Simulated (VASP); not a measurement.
# KAsF5 (P1) in VASP: single point with PBE

Aim: the single point of KAsF5 with PBE.

All numbers are computed with VASP 6.6.1; they aren't measurements. Logs are shortened: lines on timing, memory, paths and dates and some standing lists are left out, and cuts for length are marked.

### 1 The cell of the first run

The typed cell holds 7 atoms: a = 4.864 Å, b = 4.864 Å, c = 4.864 Å, α = 97.70°, β = 97.70°, γ = 97.70°.

### 2 Single point, PBE

INCAR

```
SYSTEM = KAsF5
ALGO = Normal ; EDIFF = 1E-6
ENCUT = 520 ; GGA = PE
GGA_COMPAT = .FALSE. ; ISIF = 2
ISMEAR = 1 ; LASPH = .TRUE.
LCHARG = .FALSE. ; LREAL = .FALSE.
LWAVE = .FALSE. ; NBANDS = 34
NELM = 120 ; PREC = Accurate
SIGMA = 0.15
```

KPOINTS

```
k-points
0
G
  3 3 3
  0 0 0
```

POSCAR

```
KAsF5
1.0
    3.6625921600      2.1145987400      2.4028728500
   -3.6625921600      2.1145987400      2.4028728500
    0.0000000000     -4.2291969800      2.4028732900
F As K
5 1 1
Direct
    0.8966267212      0.2547905851      0.2601712784
    0.3034547196      0.9659854886      0.3105101680
    0.1054202099      0.6919083872      0.7776771956
    0.6951775002      0.7368408886      0.0367817534
    0.8530838742      0.1290245512      0.7301963596
    0.0031205329     -0.0233274023      0.0208073967
    0.5014822333      0.5214912862      0.4808708426
```

Potentials or basis: VASP PAW PBE potentials, release 64 (F, As, K_sv).

On the command line:

```sh
$ cat potpaw_PBE.64/F/POTCAR potpaw_PBE.64/As/POTCAR potpaw_PBE.64/K_sv/POTCAR > POTCAR
$ mpirun -np 1 vasp_std > vasp.out
```

OUTCAR:

```text
SYSTEM = KAsF5
   EDIFF = 1E-6
   ENCUT = 520
   GGA = PE
   ISIF = 2
   ISMEAR = 1
   LASPH = .TRUE.
   LREAL = .FALSE.
   NELM = 120
   PREC = Accurate

 ion  position               nearest neighbor table
   1  0.897  0.255  0.260-   6 1.84   7 2.72
   2  0.303  0.966  0.311-   6 1.90   7 2.67   7 2.72
   3  0.105  0.692  0.778-   6 1.86   7 2.71
   4  0.695  0.737  0.037-   6 1.79   7 2.75   7 2.76
   5  0.853  0.129  0.730-   6 1.80
   6  0.003  0.977  0.021-   4 1.79   5 1.80   1 1.84   3 1.86   2 1.90
   7  0.501  0.521  0.481-   2 2.67   3 2.71   1 2.72   2 2.72   4 2.75   4 2.76

  LATTYP: Found a trigonal (rhomboedric) cell.
 ALAT       =     4.8641450528
 COS(alpha) =    -0.1339504654

  Lattice vectors:

 A1 = (   3.6625921600,   2.1145987400,   2.4028728500)
 A2 = (  -3.6625921600,   2.1145987400,   2.4028728500)
 A3 = (   0.0000000000,  -4.2291969800,   2.4028732900)

Analysis of symmetry for initial positions (statically):
=====================================================================
 Subroutine PRICEL returns:
 Original cell was already a primitive cell.

 Routine SETGRP: Setting up the symmetry group for a
 trigonal (rhombohedral) supercell.

 Subroutine GETGRP returns: Found  1 space group operations
 (whereof  1 operations were pure point group operations)
 out of a pool of 12 trial point group operations.

The static configuration has the point symmetry C_1 .

Analysis of symmetry for dynamics (positions and initial velocities):
=====================================================================
 Subroutine PRICEL returns:
 Original cell was already a primitive cell.

 Routine SETGRP: Setting up the symmetry group for a
 trigonal (rhombohedral) supercell.

 Subroutine GETGRP returns: Found  1 space group operations
 (whereof  1 operations were pure point group operations)
 out of a pool of 12 trial point group operations.

The dynamic configuration has the point symmetry C_1 .

 Subroutine INISYM returns: Found  1 space group operations
 (whereof  1 operations are pure point group operations),
 and found     1 'primitive' translations

----------------------------------------------------------------------------------------

[... 90 lines left out ...]
   NELM   =    120;   NELMIN=  2; NELMDL= -5     # of ELM steps
   EDIFF  = 0.1E-05   stopping-criterion for ELM
   LREAL  =      F    real-space projection
   EDIFFG = 0.1E-04   stopping-criterion for IOM
   NSW    =      0    number of steps for IOM
   IBRION =     -1    ionic relax: 0-MD 1-quasi-New 2-CG
   NFREE  =      0    steps in history (QN), initial steepest desc. (CG)
   ISIF   =      2    stress and relaxation
   ISYM   =      2    0-nonsym 1-usesym 2-fastsym
   POTIM  = 0.5000    time-step for ionic-motion
   TEBEG  =    0.0;   TEEND  =   0.0 temperature during run
   PSTRESS=    0.0 pullay stress
   NELECT =      49.0000    total number of electrons
   NUPDOWN=      -1.0000    fix difference up-down
   EMIN   =  10.00;   EMAX   =-10.00  energy-range for DOS
   EFERMI =   0.00;   METHOD = LEGACY
   ISMEAR =     1;   SIGMA  =   0.15  broadening in eV -4-tet -1-fermi 0-gaus
   EFERMI_NEDOS =   21; number of points for ismear=-14 and -15
   IALGO  =     38    algorithm
   IMIX   =      4    mixing-type and parameters
     AMIX     =   0.40;   BMIX     =  1.00
     AMIX_MAG =   1.60;   BMIX_MAG =  1.00
  volume/ion in A,a.u.               =      15.95       107.65
  Fermi-wavevector in a.u.,A,eV,Ry     =   1.244058  2.350929 21.057473  1.547681
  Thomas-Fermi vector in A             =   2.378342
   LORBIT       =      0    0 simple, 1 ext, 2 COOP (PROOUT), +10 PAW based schemes
   GGA     = PE    functional components
   LHFCALC =     F    Hartree Fock is set to
   AEXX    =    0.0000 exact exchange contribution
   IVDW    =     0    specifies the selected vdW correction
   LEPSILON=     F    determine dielectric tensor
   LRPA    =     F    only Hartree local field effects (RPA)
 non-spin polarized calculation
 Methfessel and Paxton  Order N= 1 SIGMA  =   0.15
  energy-cutoff  :      520.00
  volume of cell :      111.66
 maximum number of plane-waves:      3014
   NGX = 19   NGY = 19   NGZ = 19

 number of electron      49.0000019 magnetization

 Free energy of the ion-electron system (eV)
  ---------------------------------------------------
  ext. energy  EPLUGINS =         0.00000000
  ---------------------------------------------------
  free energy    TOTEN  =       -29.89767326 eV

  energy without entropy =      -29.88124067  energy(sigma->0) =      -29.89219573

 E-fermi :   0.3254     XC(G=0):  -8.5026

 val. band max:        0.2975595722   @ k =  -0.3333   0.3333   0.0000
 cond. band min:       0.3356647595   @ k =  -0.0000  -0.3333   0.3333
 fundamental gap:      0.0381051873
 Fermi energy:         0.3253724308

 k-point     1 :       0.0000    0.0000    0.0000
  band No.  band energies     occupation
      1     -28.2981      2.00000
      2     -24.5382      2.00000
      3     -23.5252      2.00000
      4     -23.1428      2.00000
      5     -23.0457      2.00000
      6     -22.6297      2.00000
[... 507 lines left out ...]
     33       9.8317      0.00000
     34      10.3028      0.00000

------------------------ aborting loop because EDIFF is reached ----------------------------------------

  FORCE on cell =-STRESS in cart. coord.  units (eV):
  Direction    XX          YY          ZZ          XY          YZ          ZX
  --------------------------------------------------------------------------------------
  -------------------------------------------------------------------------------------
  Total        2.3720256      3.5776095      2.2860472     -0.3780247     -1.2133241      0.0205134
  in kB       34.0354420     51.3339817     32.8017649     -5.4241570    -17.4096013      0.2943398
  external PRESSURE =      39.3903962 kB  Pullay stress =       0.0000000 kB

 VOLUME and BASIS-vectors are now :
 -----------------------------------------------------------------------------
  energy-cutoff  :      520.00
  volume of cell :      111.66
      direct lattice vectors                 reciprocal lattice vectors
     3.662592160  2.114598740  2.402872850     0.136515336  0.078817176  0.138722821
    -3.662592160  2.114598740  2.402872850    -0.136515336  0.078817176  0.138722821
     0.000000000 -4.229196980  2.402873290     0.000000000 -0.157634322  0.138722837

 POSITION                                       TOTAL-FORCE (eV/Angst)
 -----------------------------------------------------------------------------------
      2.35078      1.33447      3.39187        -0.155507      0.174874      0.120741
     -2.42658      1.37115      3.79642         0.101440     -0.319534      0.002263
     -2.14807     -1.60292      3.78454         0.150010      0.033943     -0.013618
     -0.15260      2.87259      3.52934         0.106497     -0.203842      0.135810
      2.65193     -1.01138      4.11445        -0.313819      0.133152     -0.503053
     -3.56572      1.98387      2.40432         0.012507      0.270500      0.194836
     -0.07329      0.12948      3.61355         0.098872     -0.089092      0.063021
 -----------------------------------------------------------------------------------
    total drift:                               -0.001967      0.001880     -0.000676

  FREE ENERGIE OF THE ION-ELECTRON SYSTEM (eV)
  ---------------------------------------------------
  free  energy   TOTEN  =       -29.8976732646 eV

  energy  without entropy=      -29.8812406670  energy(sigma->0) =      -29.89219573
```

stdout:

```text
POSCAR found type information on POSCAR F AsK
 POSCAR found :  3 types and       7 ions
 scaLAPACK will be used
 LDA part: xc-table for (Slater+PW92), standard interpolation
 POSCAR, INCAR and KPOINTS ok, starting setup
 FFT: planning ... GRIDC
 FFT: planning ... GRID_SOFT
 FFT: planning ... GRID
 WAVECAR not read
 entering main loop
```

It took 37 s on 1 thread of Intel Xeon 8481C, shared host; peak memory 0.22 GiB.

Results:

```
Free energy            : -29.8977 eV
Pressure               : 3.9 GPa
Largest force          : 0.608 eV/Å
Band gap on the k mesh : zero (an odd number of electrons rules out a gap without spin polarisation)
```

Forces in eV/Å, atoms in the order of the input:
```
F   -0.156  0.175  0.121
F    0.101 -0.320  0.002
F    0.150  0.034 -0.014
F    0.106 -0.204  0.136
F   -0.314  0.133 -0.503
As   0.013  0.271  0.195
K    0.099 -0.089  0.063
```

Caveat: the k points lie up to 0.44 Å⁻¹ apart, too coarse for converged energies and pressures of a metal; an odd number of electrons without spin polarisation forces a metal; a magnetic or distorted state may lie lower.

The gap in the log of VASP goes by the Fermi energy; the results here count the filled bands.